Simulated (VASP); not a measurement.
Here is a VASP 6.6.1 calculation.

Contents of INCAR:

```
PREC = Accurate
ENCUT = 520
EDIFF = 1E-6
ISMEAR = 0
SIGMA = 0.01
LREAL = Auto
LASPH = True
NELM = 80
ALGO = Normal
ISIF = 2
LWAVE = False
LCHARG = False
GGA = PE
NBANDS = 163
LUSENCCL = False
```

File KPOINTS:

```
Automatic mesh
0
Gamma
  2 2 2
  0.5 0.5 0.5
```

File POSCAR:

```
Zn15Se17
1.0
    5.7317611761      5.7317611761     -5.7317611761
   -5.7317611761      5.7317611761      5.7317611761
    5.7317611761     -5.7317611761      5.7317611761
Se Zn
17 15
Direct
    0.4996735061      0.4168529813      0.0002580297
    0.4996909241      0.7533774173      1.0002280265
    0.2503468215      0.7553742905      0.2477980573
   -0.0037802427      0.7467834478      0.4967273993
    0.4996626670      1.0048362277      0.7494104575
    0.7472220899      0.7553459066      0.7508359840
    0.2488185452      1.0048028613      1.0002294697
   -0.0034093048      0.0047229900      0.2495663811
    0.4996911709      0.2502394604      0.5036996436
    0.7490114144      0.0046891521      0.4971251634
    0.2242321546      0.2267373551      0.7248103271
    0.0031123322      0.2502392155      0.0001936449
    0.4996479288      0.5021025067      0.2756188584
    0.7505303953      0.2556614531      0.2510952877
    0.2521342189      0.5077976358      0.5033044839
    0.0027812453      0.5078149124      0.7526420383
    0.7750964433      0.5021641887      0.0002323248
    0.2418891113      0.5059961633      0.2505346773
   -0.0006040977      0.4993582421      0.4998961026
    0.4996819234      0.7607243429      0.7612601352
    0.7500342195      0.5060090367      0.7424831984
    0.2607513167      0.7607298439      0.0002391966
    0.0077592371      0.7637579454      0.2579420655
    0.4996832743     -0.0003539359      0.5005862848
    0.7574285303      0.7637302819      0.5082817425
    0.2462179877     -0.0071686292      0.7468078871
   -0.0000366615     -0.0003628307      0.0001895469
    0.4996733573      0.2462257657      0.2536446111
    0.7386210888     -0.0003297560      0.2391781705
    0.2493570564      0.2556607985      0.4921389330
   -0.0084400775      0.2556862547      0.7498771497
    0.7530921005      0.2462771741      0.0002613594
```

Potentials or basis: VASP PAW PBE potentials, release 64 (Se, Zn).

The run is started by

```bash
$ cat potpaw_PBE.64/Se/POTCAR potpaw_PBE.64/Zn/POTCAR > POTCAR
$ mpirun -np 1 vasp_std > vasp.out
```

**Question.** What does it give for the pressure?

**Answer.** 1.4 GPa.

**Question.** Predict the band gap on the k mesh.

**Answer.** 1.37 eV.

**Question.** Predict the largest force.

**Answer.** 0.024 eV/Å.

Stress tensor (GPa, compression positive):
```
 1.38 -0.30 -0.30
-0.30  1.38  0.30
-0.30  0.30  1.38
```

The PBE single point behind this (32 atoms in its input) took 2.6 min of wall time on one NVIDIA H100 GPU, with one MPI rank of AMD EPYC 7R13 (Zen 3). The host and GPU were shared with other jobs, which can slow a run.
